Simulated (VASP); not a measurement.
A run of VASP 6.6.1 is set up as follows.

Contents of INCAR:

```
SYSTEM = Tb2Y2H
PREC = Accurate ; ENCUT = 500
EDIFF = 1E-6 ; ISMEAR = 0
SIGMA = 0.1 ; LREAL = .False.
LASPH = .True. ; NELM = 200
ALGO = Normal ; ISIF = 2
LWAVE = .False. ; LCHARG = .False.
GGA = PE ; NBANDS = 28
GGA_COMPAT = .False. ; LMAXMIX = 6
```

File KPOINTS:

```
Automatic mesh
0
Gamma
  6 6 6
  0 0 0
```

File POSCAR:

```
Tb2Y2H
1.0
   -2.0511504733      2.0511504733      9.0894208566
    2.0511504733     -2.0511504733      9.0894208566
    2.0511504733      2.0511504733     -9.0894208566
Tb Y H
2 2 1
Direct
    0.4096026445      0.4096026445      0.0000000000
    0.5903973555      0.5903973555      0.0000000000
    0.7500000000      0.2500000000      0.5000000000
    0.2500000000      0.7500000000      0.5000000000
    0.0000000000      0.0000000000      0.0000000000
```

Potentials or basis: VASP PAW PBE potentials, release 64 (Tb_3, Y_sv, H), 4f in core.

Launch:

```bash
$ cat potpaw_PBE.64/Tb_3/POTCAR potpaw_PBE.64/Y_sv/POTCAR potpaw_PBE.64/H/POTCAR > POTCAR
$ mpirun -np 1 vasp_std > vasp.out
```

Estimate the pressure.

0.1 GPa.

Predict the band gap on the k mesh.

zero (an odd number of electrons rules out a gap without spin polarisation).

Stress tensor (GPa, compression positive):
```
0.09 0.00 0.00
0.00 0.09 0.00
0.00 0.00 0.21
```

Caveat: spin-orbit coupling is left out, which moves the levels of the heavy elements; the 4f electrons are frozen in the core, so they carry no moment and show no levels. Spin polarisation is off, so any magnetic state and its effect on volume and gap are missing.

The PBE single point behind this (5 atoms in its input) took 8 min of wall time on one MPI rank of Intel Xeon Platinum 8375C (Ice Lake). The host was shared with other jobs.
